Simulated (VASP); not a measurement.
# B15As16 (a cell with a defect) (vacancy hop of B): single point with PBE

B15As16 (a cell with a defect) (vacancy hop of B):

```
CELL_PARAMETERS angstrom
-4.80934 4.80934 -4.80934
4.80934 4.80934 4.80934
4.80934 -4.80934 -4.80934
ATOMIC_POSITIONS crystal
B 0.98916 0.00220 0.74732
B 0.38956 0.48042 0.73234
B 0.98785 0.49788 0.25148
B 0.00039 0.74974 0.99903
B 0.25235 0.99349 0.49199
B 0.25196 0.24216 0.24476
B 0.25317 0.50389 0.01749
B 0.25282 0.76400 0.75317
B 0.49013 0.99985 0.24944
B 0.50875 0.25888 0.00045
B 0.50983 0.75153 0.51087
B 0.75080 0.99582 0.99928
B 0.75613 0.24949 0.74825
B 0.75582 0.49937 0.49854
B 0.74981 0.74895 0.24470
As 0.99808 0.99355 0.99353
As 0.01937 0.26197 0.74834
As 0.01718 0.49617 0.50970
As 0.99752 0.74392 0.24262
As 0.24891 0.01080 0.75118
As 0.23069 0.22259 0.47364
As 0.24896 0.50203 0.26400
As 0.25098 0.74739 0.99781
As 0.50943 0.99862 0.50274
As 0.50897 0.25297 0.24846
As 0.49387 0.49917 0.00062
As 0.49496 0.74938 0.75073
As 0.75968 0.00786 0.25777
As 0.75143 0.24583 0.99477
As 0.74283 0.49482 0.74408
As 0.75149 0.74590 0.49545
```

```json
{
  "Program": "VASP 6.6.1",
  "Task": "single point",
  "Functional": "PBE",
  "Potentials or basis": "VASP PAW PBE potentials, release 64 (B, As)",
  "Cutoff": "420 eV",
  "k mesh": "1 × 1 × 1",
  "Occupations": "fermi-dirac, width 0.01 eV",
  "Spin": "no spin polarisation",
  "Dipole correction": "no",
  "Charge": "-3",
  "Further INCAR settings": "LREAL = Auto; ALGO = Normal; EDIFF = 1e-06; NBANDS = 84; NELECT = 128.0"
}
```

| Property | Result |
| --- | --- |
| Largest force | 0.520 eV/Å |

Forces on the atoms (eV/Å):
```
B    0.007 -0.027  0.026
B   -0.136  0.409 -0.291
B   -0.024 -0.029  0.017
B   -0.012  0.001 -0.012
B   -0.007 -0.033  0.001
B   -0.026  0.000  0.033
B   -0.030  0.004  0.021
B   -0.003 -0.009  0.015
B    0.008 -0.008 -0.010
B    0.017 -0.007 -0.016
B   -0.006  0.018  0.010
B   -0.037 -0.002 -0.016
B    0.027 -0.015 -0.010
B    0.029 -0.004  0.000
B   -0.031  0.013 -0.015
As  -0.019  0.009 -0.001
As  -0.042  0.022  0.080
As  -0.025 -0.049 -0.036
As  -0.012  0.004 -0.026
As   0.046  0.009  0.004
As   0.089 -0.308  0.316
As   0.011 -0.004  0.002
As  -0.025  0.013 -0.019
As   0.048 -0.014  0.010
As   0.041 -0.026  0.000
As   0.017  0.018 -0.043
As   0.026  0.042  0.022
As   0.024  0.028 -0.044
As   0.001 -0.060  0.001
As   0.040  0.034 -0.046
As   0.001 -0.029  0.026
```

Levels at points of the mesh, in eV from the Fermi level:
```csv
k point,band 61,band 62,band 63,band 64,band 65,band 66,band 67,band 68
"(0.00, 0.00, 0.00)",-1.57,-0.44,-0.41,-0.24,0.24,0.45,0.57,0.70
```

Wall time 80 s on 1 thread of Intel(R) Xeon(R) Platinum 8488C (Sapphire Rapids), with other jobs on the host, peak memory 0.37 GiB.

Caveat: the k points lie up to 0.92 Å⁻¹ apart; the cell carries a net charge on a neutralising background, which shifts energy and pressure; the cell is charged against a uniform background, so pressure and absolute levels hang on convention.
